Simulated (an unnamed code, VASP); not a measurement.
**One calculation of SiC, two programs**

```
Si C
1.0
     4.35629    0.00000    0.00000
     0.00000   -4.35629    0.00000
     0.00000    0.00000   -4.35629
Si C
4 4
Direct
  0.00000 0.00000 0.00000
  0.50000 0.50000 0.00000
  0.50000 0.00000 0.50000
  0.00000 0.50000 0.50000
  0.75000 0.75000 0.75918
  0.25000 0.25000 0.75000
  0.25000 0.75000 0.25000
  0.75000 0.25000 0.25000
```

Alike in both runs: task single point; functional r2SCAN; k mesh 6 × 6 × 6; occupations gaussian, width 0.05 eV; no spin polarisation.

|  | VASP | unnamed code |
| --- | --- | --- |
| version | VASP 6.6.1 | unnamed code |
| potentials or method | VASP PAW PBE potentials, release 64 (Si, C) | scalar-relativistic, plane waves, PAW |
| plane-wave cutoff (eV) | 520 | 500 |
| valence electrons in the cell | 32 | 32 |

VASP gave:

| Item | Value |
| --- | --- |
| gap on the k mesh at the Fermi level (eV) | 1.67 |
| least direct gap on the mesh (eV) | 1.67 |
| pressure (GPa) | -0.1 |
| traceless stress, the component that is largest in VASP (GPa) | -0.59 |
| rms of the force components (eV/Å) | 0.223 |

Question: Estimate the unnamed code's values.

Answer: gap on the k mesh at the Fermi level (eV): 1.66; least direct gap on the mesh (eV): 1.66; pressure (GPa): 0.1; traceless stress, the component that is largest in VASP (GPa): -0.59; rms of the force components (eV/Å): 0.223.

VASP's potentials were made for PBE, not for r2SCAN. Atom by atom the forces differ by 0.001 eV/Å (rms over components).

How long it took:

|  | VASP | unnamed code |
| --- | --- | --- |
| wall time | not given | 24 s |
| run on | 1 core | 1 thread |
| processor | Intel Xeon 6975P-C (Granite Rapids) | Intel Xeon Platinum 8259CL (Skylake/Cascade Lake) |
| launch command | `mpirun -np 1 vasp_std > vasp.out` | `dft run input.yaml --threads 1 --pin off --max-ram 2560MiB --backend cpu --events-out ev --progress --plain --runs-dir out` |

Each time is that of a single run on a shared host, so it is rough. A run may also have computed things that aren't shown. The unnamed code was a development build.
